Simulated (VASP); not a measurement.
Runs of VASP 6.6.1 on CsCl. The structure is that of space group Pm-3m (No. 221), or close to it. The cells are those of the table. 

```csv
task,cell,k mesh,cutoff (eV),smearing,gap on the mesh (eV),pressure (GPa),largest force (eV/Å)
single point,"a = 4.123 Å, 2 atoms",6 × 6 × 6,500,gaussian 0.02 eV,5.26,1.0,-
single point,"a = 4.314 Å, 2 atoms",6 × 6 × 6,500,gaussian 0.02 eV,4.69,-0.9,-
single point,"a = 4.288 Å, 2 atoms","6 × 6 × 6, shifted",500,gaussian 0.02 eV,5.23,-0.7,-
single point,"a = 4.019, b = 4.078, c = 4.078 Å, angles 91.0, 88.8, 91.2°, 2 atoms",6 × 6 × 6,520,gaussian 0.02 eV,5.31,(b),0.14
relaxation of cell and atoms,"relaxed from a = 4.123 Å, 2 atoms",6 × 6 × 6,500,gaussian 0.02 eV,5.00,0.0,-
single point,"a = 4.206 Å, 2 atoms",6 × 6 × 6,500,gaussian 0.02 eV,5.00,0.0,-
single point,"a = 4.123 Å, 2 atoms",6 × 6 × 6,520,gaussian 0.02 eV,5.26,1.1,(a)
single point,"a = 4.120 Å, 2 atoms",6 × 6 × 6,500,fermi-dirac 0.02 eV,5.27,1.1,-
```

Alike in all rows: level PBE; potentials or basis VASP PAW PBE potentials, release 64 (Cs_sv, Cl); no spin polarisation.

Fill in the values left out.

(a) 0.08; (b) 2.2.

Caveats: spin-orbit coupling is left out, which moves the levels of the heavy elements.

A k mesh can miss the band edges, and the runs leave out spin-orbit coupling on Cs.

Wall-clock times with 2 atoms in the input: PBE single point (7 runs), 8.1 to 94 s each; PBE cell relaxation, 32 s. They ran on one MPI rank of various Intel Xeon processors. Launch command: `mpirun -np 1 vasp_std > vasp.out`. The times give a sense of scale, and aren't a controlled comparison. The hosts were shared with other jobs, which can slow a run.
